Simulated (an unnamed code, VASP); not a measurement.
## One calculation of Os, two programs

```
Os
1.0
     2.71752    0.00000    0.00000
    -1.35876    2.35345    0.00000
     0.00000    0.00000    4.28446
Os
2
Direct
  0.33333 0.66667 0.25000
  0.66667 0.33333 0.75000
```

Alike in both runs: task single point; functional LDA; k mesh 13 × 13 × 8; occupations fermi-dirac, width 0.01 eV; no spin polarisation.

|  | VASP | unnamed code |
| --- | --- | --- |
| version | VASP 6.6.1 | unnamed code |
| potentials or method | VASP PAW LDA potentials, release 64 (Os_sv_GW), cutoff 500 eV | plane waves (420 eV) with PAW, scalar-relativistic |
| valence electrons in the cell | 32 | 32 |

```tsv
	VASP	unnamed code	unnamed code less VASP
pressure (GPa)	-0.8	-0.1	+0.72
traceless stress, the component that is largest in VASP (GPa)	-0.55	-0.71	-0.161
```

LDA's correlation is that of Perdew and Zunger in VASP and of Perdew and Wang (1992) in the unnamed code.

Spin-orbit coupling is off throughout.

Run times:

- unnamed code: 1.6 s of wall time on 2 threads of an Arm Neoverse V2, started by `dft run input.yaml --threads 2 --pin off --max-ram 5120MiB --backend cpu --events-out ev --progress --plain --runs-dir out`.

Each time is that of a single run on a shared host, so it is rough. A run may also have computed things that aren't shown. The unnamed code was a development build.
